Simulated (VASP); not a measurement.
# BN in VASP: notebook, part 2 of 2

VASP 6.6.1. The steps go on from the part before.

### Step 4. Single point, PBE

Contents of INCAR:

```
  ALGO = Normal
  DIPOL = 0.5 0.5 0.500
  EDIFF = 1E-6
  ENCUT = 520
  GGA = PE
  GGA_COMPAT = F
  IDIPOL = 3
  ISIF = 2
  ISMEAR = 0
  LASPH = T
  LCHARG = T
  LDIPOL = T
  LELF = T
  LREAL = F
  LVACPOTAV = T
  LVHAR = T
  LWAVE = F
  NBANDS = 11
  NELM = 120
  NELMDL = -8
  PREC = Accurate
  SIGMA = 0.02
```

Contents of KPOINTS:

```
k-points
0
Gamma
  12 12 1
```

Contents of POSCAR:

```
BN
1.0
    2.4690000000      0.0000000000      0.0000000000
   -1.2345000000      2.1382167219      0.0000000000
    0.0000000000      0.0000000000     28.0000000000
B N
1 1
Direct
    0.3333333333      0.6666666667      0.5127500000
    0.6666666667      0.3333333333      0.4872500000
```

Potentials or basis: VASP PAW PBE potentials, release 64 (B, N).

Run with:

```sh
$ cat potpaw_PBE.64/B/POTCAR potpaw_PBE.64/N/POTCAR > POTCAR
$ mpirun -np 1 vasp_std > vasp.out
```

OUTCAR:

```text
EDIFF = 1E-6
   ENCUT = 520
   GGA = PE
   ISIF = 2
   ISMEAR = 0
   LASPH = T
   LREAL = F
   NELM = 120
   NELMDL = -8
   PREC = Accurate

 ion  position               nearest neighbor table
   1  0.333  0.667  0.513-   2 1.59   2 1.59   2 1.59
   2  0.667  0.333  0.487-   1 1.59   1 1.59   1 1.59

  LATTYP: Found a hexagonal cell.
 ALAT       =     2.4690000000
 C/A-ratio  =    11.3406237343

  Lattice vectors:

 A1 = (   2.4690000000,   0.0000000000,   0.0000000000)
 A2 = (  -1.2345000000,   2.1382167219,   0.0000000000)
 A3 = (   0.0000000000,   0.0000000000,  28.0000000000)

Analysis of symmetry for initial positions (statically):
=====================================================================
 Subroutine PRICEL returns:
 Original cell was already a primitive cell.

 Routine SETGRP: Setting up the symmetry group for a
 hexagonal supercell.

 Subroutine GETGRP returns: Found  6 space group operations
 (whereof  6 operations were pure point group operations)
 out of a pool of 24 trial point group operations.

The static configuration has the point symmetry C_3v.

Analysis of symmetry for dynamics (positions and initial velocities):
=====================================================================
 Subroutine PRICEL returns:
 Original cell was already a primitive cell.

 Routine SETGRP: Setting up the symmetry group for a
 hexagonal supercell.

 Subroutine GETGRP returns: Found  6 space group operations
 (whereof  6 operations were pure point group operations)
 out of a pool of 24 trial point group operations.

The dynamic configuration has the point symmetry C_3v.

 Subroutine INISYM returns: Found  6 space group operations
 (whereof  6 operations are pure point group operations),
 and found     1 'primitive' translations

----------------------------------------------------------------------------------------

                                     Primitive cell

  volume of cell :     147.8192

  direct lattice vectors                    reciprocal lattice vectors
     2.469000000  0.000000000  0.000000000     0.405022276  0.233839720  0.000000000
    -1.234500000  2.138216722  0.000000000     0.000000000  0.467679440  0.000000000
     0.000000000  0.000000000 28.000000000     0.000000000  0.000000000  0.035714286

  length of vectors
     2.469000000  2.469000000 28.000000000     0.467679440  0.467679440  0.035714286

  position of ions in fractional coordinates (direct lattice)
     0.333333333  0.666666667  0.512750000
     0.666666667  0.333333333  0.487250000

  ion indices of the primitive-cell ions
   primitive index   ion index
                 1           1
                 2           2

----------------------------------------------------------------------------------------

 KPOINTS: k-points

Automatic generation of k-mesh.
 Grid dimensions read from file:
 generate k-points for:   12   12    1

 Generating k-lattice:

  Cartesian coordinates                     Fractional coordinates (reciprocal lattice)
     0.033751856  0.019486643  0.000000000     0.083333333  0.000000000  0.000000000
     0.000000000  0.038973287  0.000000000     0.000000000  0.083333333  0.000000000
[... 35 lines left out ...]
   number of dos      NEDOS =    301   number of ions     NIONS =      2
   total plane-waves  NPLWV =  68040
   dimension x,y,z NGX =    18 NGY =   18 NGZ =  210
   dimension x,y,z NGXF=    36 NGYF=   36 NGZF=  420
   ions per type =               1   1
   NGX,Y,Z   is equivalent  to a cutoff of  12.12, 12.12, 12.47 a.u.
   NGXF,Y,Z  is equivalent  to a cutoff of  24.24, 24.24, 24.94 a.u.
 SYSTEM =  unknown system
   PREC   = accura    normal or accurate (medium, high low for compatibility)
   ISTART =      0    job   : 0-new  1-cont  2-samecut
   ICHARG =      2    charge: 1-file 2-atom 10-const
   ISPIN  =      1    spin polarized calculation?
   LNONCOLLINEAR =      F non collinear calculations
   LSORBIT =      F    spin-orbit coupling
   LASPH  =      T    aspherical Exc in radial PAW
   ENCUT  =  520.0 eV  38.22 Ry    6.18 a.u.   4.59  4.59 52.06*2*pi/ulx,y,z
   NELM   =    120;   NELMIN=  2; NELMDL= -8     # of ELM steps
   EDIFF  = 0.1E-05   stopping-criterion for ELM
   LREAL  =      F    real-space projection
   EDIFFG = 0.1E-04   stopping-criterion for IOM
   NSW    =      0    number of steps for IOM
   IBRION =     -1    ionic relax: 0-MD 1-quasi-New 2-CG
   NFREE  =      0    steps in history (QN), initial steepest desc. (CG)
   ISIF   =      2    stress and relaxation
   ISYM   =      2    0-nonsym 1-usesym 2-fastsym
   POTIM  = 0.5000    time-step for ionic-motion
   TEBEG  =    0.0;   TEEND  =   0.0 temperature during run
   PSTRESS=    0.0 pullay stress
   NELECT =       8.0000    total number of electrons
   NUPDOWN=      -1.0000    fix difference up-down
   EMIN   =  10.00;   EMAX   =-10.00  energy-range for DOS
   EFERMI =   0.00;   METHOD = LEGACY
   ISMEAR =     0;   SIGMA  =   0.02  broadening in eV -4-tet -1-fermi 0-gaus
   EFERMI_NEDOS =   21; number of points for ismear=-14 and -15
   IALGO  =     38    algorithm
   IMIX   =      4    mixing-type and parameters
     AMIX     =   0.40;   BMIX     =  1.00
     AMIX_MAG =   1.60;   BMIX_MAG =  1.00
  volume/ion in A,a.u.               =      73.91       498.77
  Fermi-wavevector in a.u.,A,eV,Ry     =   0.619243  1.170200  5.217318  0.383462
  Thomas-Fermi vector in A             =   1.677971
   LORBIT       =      0    0 simple, 1 ext, 2 COOP (PROOUT), +10 PAW based schemes
   GGA     = PE    functional components
   LHFCALC =     F    Hartree Fock is set to
   AEXX    =    0.0000 exact exchange contribution
   IVDW    =     0    specifies the selected vdW correction
   LEPSILON=     F    determine dielectric tensor
   LRPA    =     F    only Hartree local field effects (RPA)
 non-spin polarized calculation
 Gauss-broadening in eV      SIGMA  =   0.02
  energy-cutoff  :      520.00
  volume of cell :      147.82
 maximum number of plane-waves:      4030
   NGX =  9   NGY =  9   NGZ =105

 dipolmoment           0.000000      0.000000      0.000000 electrons x Angstroem

 number of electron       7.9999999 magnetization

 dipolmoment           0.000000      0.000000     -0.091999 electrons x Angstroem

 Free energy of the ion-electron system (eV)
  ---------------------------------------------------
  ext. energy  EPLUGINS =         0.00000000
  ---------------------------------------------------
  free energy    TOTEN  =       -13.91323271 eV

  energy without entropy =      -13.91281890  energy(sigma->0) =      -13.91302580

 E-fermi :  -3.5780     XC(G=0):  -1.7419

 val. band max:       -3.6041904141   @ k =   0.0833  -0.0000   0.0000
 cond. band min:      -3.5660740772   @ k =   0.0833  -0.0000   0.0000
 fundamental gap:      0.0381163369
 Fermi energy:        -3.5780341973

 k-point     1 :       0.0000    0.0000    0.0000
  band No.  band energies     occupation
      1     -21.7495      2.00000
      2     -10.4970      2.00000
      3      -3.7855      2.00000
      4      -3.3511      0.00000
      5      -3.3511      0.00000
      6      -0.7471      0.00000
      7      -0.1740      0.00000
      8       0.7972      0.00000
      9       1.9604      0.00000
     10       2.5076      0.00000
     11       2.8767      0.00000
[... 239 lines left out ...]
 k-point    19 :       0.3333    0.3333    0.0000
  band No.  band energies     occupation
      1     -17.4061      2.00000
      2     -10.7573      2.00000
      3     -10.5175      2.00000
      4      -5.4816      2.00000
      5      -1.9892      0.00000
      6       2.5486      0.00000
      7       6.1453      0.00000
      8       9.5375      0.00000
      9       9.6704      0.00000
     10      10.1017      0.00000
     11      10.6327      0.00000

------------------------ aborting loop because EDIFF is reached ----------------------------------------

  FORCE on cell =-STRESS in cart. coord.  units (eV):
  Direction    XX          YY          ZZ          XY          YZ          ZX
  --------------------------------------------------------------------------------------
  -------------------------------------------------------------------------------------
  Total        1.4333368      1.4333368     -6.9504201      0.0000000      0.0000000      0.0000000
  in kB       15.5355988     15.5355988    -75.3339595      0.0000000      0.0000000      0.0000000
  external PRESSURE =     -14.7542539 kB  Pullay stress =       0.0000000 kB

 VOLUME and BASIS-vectors are now :
 -----------------------------------------------------------------------------
  energy-cutoff  :      520.00
  volume of cell :      147.82
      direct lattice vectors                 reciprocal lattice vectors
     2.469000000  0.000000000  0.000000000     0.405022276  0.233839720  0.000000000
    -1.234500000  2.138216722  0.000000000     0.000000000  0.467679440  0.000000000
     0.000000000  0.000000000 28.000000000     0.000000000  0.000000000  0.035714286

 POSITION                                       TOTAL-FORCE (eV/Angst)
 -----------------------------------------------------------------------------------
     -0.00000      1.42548     14.35700         0.000000      0.000000     -9.716937
      1.23450      0.71274     13.64300        -0.000000      0.000000      9.716937
 -----------------------------------------------------------------------------------
    total drift:                                0.000000      0.000000      0.000099

  FREE ENERGIE OF THE ION-ELECTRON SYSTEM (eV)
  ---------------------------------------------------
  free  energy   TOTEN  =       -13.9132327061 eV

  energy  without entropy=      -13.9128188994  energy(sigma->0) =      -13.91302580

 vacuum level on the upper side and lower side of the slab        -0.547         2.607
```

OSZICAR:

```text
N       E                     dE             d eps       ncg     rms          rms(c)
DAV:   1     0.638730941321E+02    0.63873E+02   -0.30644E+03   418   0.513E+02
DAV:   2    -0.937086551836E+01   -0.73244E+02   -0.61117E+02   680   0.104E+02
DAV:   3    -0.158300794251E+02   -0.64592E+01   -0.64501E+01   594   0.464E+01
[... 17 lines left out ...]
DAV:  21    -0.139132000684E+02   -0.47884E-04   -0.10502E-05   462   0.599E-03    0.819E-04
DAV:  22    -0.139132160876E+02   -0.16019E-04   -0.18070E-06   508   0.255E-03    0.547E-04
DAV:  23    -0.139132276457E+02   -0.11558E-04   -0.10951E-06   462   0.174E-03    0.587E-04
DAV:  24    -0.139132317958E+02   -0.41501E-05   -0.27809E-07   493   0.125E-03    0.409E-04
DAV:  25    -0.139132327061E+02   -0.91027E-06   -0.37827E-08   522   0.617E-04
   1 F= -.13913233E+02 E0= -.13913026E+02  d E =-.413807E-03
```

Wall time 89 s (1 thread of Intel Xeon 8259CL, shared host); peak memory 0.24 GiB.

Results:

* Free energy: -13.9132 eV
* Largest force: 9.717 eV/Å
* Band gap on the k mesh: zero (bands 4 and 5 overlap by 0.21 eV)

Forces in eV/Å, atoms in the order of the input:
```
B    0.000  0.000 -9.717
N    0.000  0.000  9.717
```

Levels at points of the mesh, in eV from the Fermi level:
```tsv
k point	band 1	band 2	band 3	band 4	band 5	band 6	band 7	band 8
(0.00, 0.00, 0.00)	-18.17	-6.92	-0.21	0.23	0.23	2.83	3.40	4.38
(0.50, 0.00, 0.00)	-14.51	-8.82	-2.59	-2.51	0.82	6.29	10.23	10.59
```

### Step 5. Single point, PBE

Contents of INCAR:

```
PREC = Accurate ; ENCUT = 520
EDIFF = 1E-6 ; ISMEAR = 0
SIGMA = 0.02 ; LREAL = False
LASPH = True ; NELM = 120
ALGO = Normal ; ISIF = 2
LWAVE = False ; LCHARG = False
LDIPOL = True ; IDIPOL = 3
DIPOL = 0.5 0.5 0.500 ; GGA = PE
NBANDS = 11 ; GGA_COMPAT = False
NELMDL = -8
```

Contents of KPOINTS:

```
Automatic mesh
0
Gamma
  12 12 1
```

Contents of POSCAR:

```
BN
1.0
    2.4690000000      0.0000000000      0.0000000000
   -1.2345000000      2.1382167219      0.0000000000
    0.0000000000      0.0000000000     28.0000000000
B N
1 1
Direct
    0.3333333333      0.6666666667      0.5178571429
    0.6666666667      0.3333333333      0.4821428571
```

Run with:

```sh
$ cat potpaw_PBE.64/B/POTCAR potpaw_PBE.64/N/POTCAR > POTCAR
$ mpirun -np 1 vasp_std > vasp.out
```

Wall time 99 s (1 thread of Intel Xeon 8259CL, shared host); peak memory 0.25 GiB.

It converged, with:

```yaml
Free_energy: -11.4462 eV
Largest_force: 7.307 eV/Å
Band_gap_on_the_k_mesh: zero (bands 4 and 5 overlap by 1.43 eV)
```

Forces on the atoms (eV/Å):
```
B    0.000  0.000 -7.307
N    0.000  0.000  7.307
```

Levels at points of the mesh, in eV from the Fermi level:
```tsv
k point	band 1	band 2	band 3	band 4	band 5	band 6	band 7	band 8
(0.00, 0.00, 0.00)	-17.39	-7.08	-1.17	1.42	1.42	4.42	5.23	6.08
(0.50, 0.00, 0.00)	-13.57	-7.81	-2.81	-1.01	0.31	4.60	9.30	9.54
```

### Step 6. Single point, PBE

This run uses another cell than the first one.

Contents of INCAR:

```
SYSTEM = BN
PREC = Accurate ; ENCUT = 520
EDIFF = 1E-6 ; ISMEAR = 0
SIGMA = 0.02 ; LREAL = .False.
LASPH = .True. ; NELM = 120
ALGO = Normal ; ISIF = 2
LWAVE = .False. ; LCHARG = .False.
LDIPOL = .True. ; IDIPOL = 3
DIPOL = 0.5 0.5 0.500 ; GGA = PE
NBANDS = 11 ; GGA_COMPAT = .False.
NELMDL = -8
```

Contents of KPOINTS:

```
Automatic mesh
0
Gamma
  12 12 1
  0 0 0
```

Contents of POSCAR:

```
BN
1.0
    2.5170000000      0.0000000000      0.0000000000
   -1.2585000000      2.1797859413      0.0000000000
    0.0000000000      0.0000000000     28.0000000000
B N
1 1
Direct
    0.3333333333      0.6666666667      0.5051071429
    0.6666666667      0.3333333333      0.4948928571
```

Potentials or basis: VASP PAW PBE potentials, release 64 (B, N).

Run with:

```sh
$ cat potpaw_PBE.64/B/POTCAR potpaw_PBE.64/N/POTCAR > POTCAR
$ mpirun -np 1 vasp_std > vasp.out
```

It took 2.6 min on 1 thread of Intel Xeon 8259CL, shared host; peak memory 0.27 GiB.

Results (log left out):

```
Free energy            : -17.0082 eV
Largest force          : 4.142 eV/Å
Band gap on the k mesh : 3.68 eV (least direct gap 4.21 eV)
```

Forces on the atoms (eV/Å):
```
B    0.000  0.000 -4.142
N    0.000  0.000  4.142
```

Levels at points of the mesh, in eV from the valence-band top:
```csv
k point,band 1,band 2,band 3,band 4,band 5,band 6,band 7,band 8,band 9
"(0.00, 0.00, 0.00)",-17.34,-5.03,-0.74,-0.74,3.68,5.07,5.62,6.40,6.83
"(0.50, 0.00, 0.00)",-14.23,-8.49,-3.48,-0.82,4.11,9.42,11.78,12.41,13.00
```

### Step 7. Summary

| cell | gap on the mesh (eV) | largest force (eV/Å) |
| --- | --- | --- |
| a = 2.469, b = 2.469, c = 28.000 Å, angles 90.0, 90.0, 120.0°, 2 atoms, atomic positions A | 4.24 | 2.03 |
| a = 2.469, b = 2.469, c = 28.000 Å, angles 90.0, 90.0, 120.0°, 2 atoms, atomic positions B | 2.78 | 6.19 |
| a = 2.469, b = 2.469, c = 28.000 Å, angles 90.0, 90.0, 120.0°, 2 atoms, atomic positions C | none | 9.72 |
| a = 2.469, b = 2.469, c = 28.000 Å, angles 90.0, 90.0, 120.0°, 2 atoms, atomic positions D | none | 7.31 |
| a = 2.517, b = 2.517, c = 28.000 Å, angles 90.0, 90.0, 120.0°, 2 atoms, atomic positions E | 3.68 | 4.14 |

Alike in all rows: task single point; level PBE; potentials or basis VASP PAW PBE potentials, release 64 (B, N); no spin polarisation; k mesh 12 × 12 × 1; cutoff (eV) 520; smearing gaussian 0.02 eV.

Absolute energies hang on the potentials; compare differences alone.

The gap in the log of VASP goes by the Fermi energy; the results here count the filled bands.